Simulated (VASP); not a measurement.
BaTiO3:

```
Ba Ti O
1.0
     3.99980    0.00000    0.00000
     0.00000    3.99980    0.00000
     0.00000    0.00000    4.01800
Ba Ti O
1 1 3
Cartesian
  0.0000 0.0000 0.0000
  1.9999 1.9999 1.9688
  1.9999 1.9999 0.0763
  1.9999 0.0000 2.0773
  0.0000 1.9999 2.0773
```

```yaml
Program: VASP 6.6.1
Task: relaxation of volume and atoms at fixed shape
Functional: PBE
Potentials_or_basis: VASP PAW PBE potentials, release 64 (Ba_sv, Ti_sv, O)
Cutoff: 600 eV
k_mesh: 4 × 4 × 4
Occupations: gaussian, width 0.01 eV
Spin: no spin polarisation
```

At the start: pressure 4.1 GPa; volume 12.86 Å³/atom.

Question: Where does the relaxation end?

Answer: Over 11 steps the energy falls by 7.5 meV/atom and the volume is 13.29 Å³/atom (+3.4 %); space group P4mm (No. 99, to 0.1 Å) before and after.

Step by step:
| step | energy change (eV) | largest force (eV/Å) | pressure (GPa) | volume (Å³) |
| --- | --- | --- | --- | --- |
| 1 | 0.0000 | 0.3087 | 4.06 | 64.28 |
| 2 | -0.0154 | 0.4586 | -3.09 | 67.36 |
| 3 | -0.0252 | 0.3923 | -0.49 | 66.14 |
| 4 | -0.0347 | 0.1854 | -0.14 | 66.25 |
| 5 | -0.0368 | 0.0586 | 0.19 | 66.33 |
| 6 | -0.0368 | 0.0572 | 0.17 | 66.32 |
| 7 | -0.0373 | 0.0511 | -0.09 | 66.47 |
| 8 | -0.0374 | 0.0476 | -0.24 | 66.56 |
| 9 | -0.0376 | 0.0506 | 0.11 | 66.44 |
| 10 | -0.0376 | 0.0429 | 0.05 | 66.46 |
| 11 | -0.0377 | 0.0089 | -0.02 | 66.47 |

Final structure:
```
Ba Ti O
1.0
     4.04459    0.00000    0.00000
     0.00000    4.04459    0.00000
     0.00000    0.00000    4.06300
Ba Ti O
1 1 3
Direct
  0.00000 0.00000 0.99830
  0.50000 0.50000 0.48098
  0.50000 0.50000 0.02966
  0.50000 0.00000 0.51703
  0.00000 0.50000 0.51703
```

The PBE cell relaxation behind this (5 atoms in its input) took 3.7 min on one MPI rank of Intel Xeon 8481C. Command: `mpirun -np 1 vasp_std > vasp.out`. The host was shared with other jobs.
